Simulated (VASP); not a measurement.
Wanted: the native input for a VASP 6.6.1 run.

```yaml
Task: relaxation of the atoms
Functional: LDA
Potentials_or_basis: VASP PAW LDA potentials, release 64 (Si)
Cutoff: 450 eV
k_mesh: 10 × 10 × 10
Occupations: gaussian, width 0.02 eV
Spin: no spin polarisation
Dipole_correction: no
Further_INCAR_settings: ALGO = Normal; EDIFF = 1e-07; IBRION = 2; EDIFFG = -0.002; NSW = 60
```

The structure of Si lies in POSCAR:

```
Si
1.0
    0.0000000000      2.6740330731      2.6740330731
    2.6740330731      0.0000000000      2.6740330731
    2.6740330731      2.6740330731      0.0000000000
Si
2
Direct
    0.0000000000      0.0000000000      0.0000000000
    0.2500000000      0.2500000000      0.2500000000
```

This cell differs from its parent crystal: strained cell.

The input as run:

INCAR

```
SYSTEM = Si
PREC = Accurate ; ENCUT = 450
EDIFF = 1E-7 ; ISMEAR = 0
SIGMA = 0.02 ; LREAL = .FALSE.
LASPH = .TRUE. ; NELM = 120
ALGO = Normal ; ISIF = 2
LWAVE = .FALSE. ; LCHARG = .FALSE.
GGA = CA ; IBRION = 2
NSW = 60 ; EDIFFG = -0.002
GGA_COMPAT = .FALSE. ; NELMIN = 4
```

KPOINTS

```
regular mesh
0
G
  10 10 10
  0 0 0
```

Potentials or basis: VASP PAW LDA potentials, release 64 (Si).

Command:

```sh
$ cat potpaw_LDA.64/Si/POTCAR > POTCAR
$ mpirun -np 1 vasp_std > vasp.out
```

It gave:

```yaml
Pressure_after_relaxing: 3.2 GPa
Band_gap_on_the_k_mesh: 0.40 eV (least direct gap 2.54 eV)
```

Caveat: the cell differs from its parent crystal (strained cell); the relaxation stopped at its first step, so nothing moved.

Wall time 13 s on 1 thread of Intel Xeon 8481C, with other jobs on the host, peak memory 0.13 GiB.
